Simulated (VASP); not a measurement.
Wanted: the native input for a VASP 6.6.1 run.

| Quantity | Value |
| --- | --- |
| Task | single point |
| Functional | PBEsol |
| Potentials or basis | VASP PAW PBE potentials, release 64 (Ir_sv_GW, O) |
| Cutoff | 700 eV |
| k mesh | 8 × 8 × 12 |
| Occupations | gaussian, width 0.1 eV |
| Spin | no spin polarisation |
| Dipole correction | no |
| Further INCAR settings | ALGO = Normal; EDIFF = 1e-06; NBANDS = 38 |

The structure of IrO2 lies in POSCAR:

```
IrO2
1.0
    4.4714886805      0.0000000000      0.0000000000
    0.0000000000      4.4714886805      0.0000000000
    0.0000000000      0.0000000000      3.1535738360
Ir O
2 4
Direct
    0.0000000000      0.0000000000      0.0000000000
    0.5000000000      0.5000000000      0.5000000000
    0.3087819593      0.3087819593      0.0000000000
    0.1912180407      0.8087819593      0.5000000000
    0.6912180407      0.6912180407      0.0000000000
    0.8087819593      0.1912180407      0.5000000000
```

The input as run:

INCAR

```
SYSTEM = IrO2
  ALGO = Normal
  EDIFF = 1E-6
  ENCUT = 700
  GGA = PS
  GGA_COMPAT = .False.
  ISIF = 2
  ISMEAR = 0
  LASPH = .True.
  LCHARG = .False.
  LREAL = .False.
  LWAVE = .False.
  NBANDS = 38
  NELM = 120
  PREC = Accurate
  SIGMA = 0.1
```

KPOINTS

```
k-points
0
Gamma
  8 8 12
  0 0 0
```

Potentials or basis: VASP PAW PBE potentials, release 64 (Ir_sv_GW, O).

Launch:

```console
$ cat potpaw_PBE.64/Ir_sv_GW/POTCAR potpaw_PBE.64/O/POTCAR > POTCAR
$ mpirun -np 1 vasp_std > vasp.out
```

It gave:

```
Pressure               : -0.3 GPa
Largest force          : 0.008 eV/Å
Band gap on the k mesh : zero (bands 29 and 30 overlap by 1.41 eV)
```

Caveat: the PAW data sets were made with another functional, which shifts forces and pressure a little; spin-orbit coupling is left out, which moves the levels of the heavy elements.

It took 2.3 min on 1 thread of Intel(R) Xeon(R) 6975P-C (Granite Rapids) (shared host), peak memory 0.42 GiB.
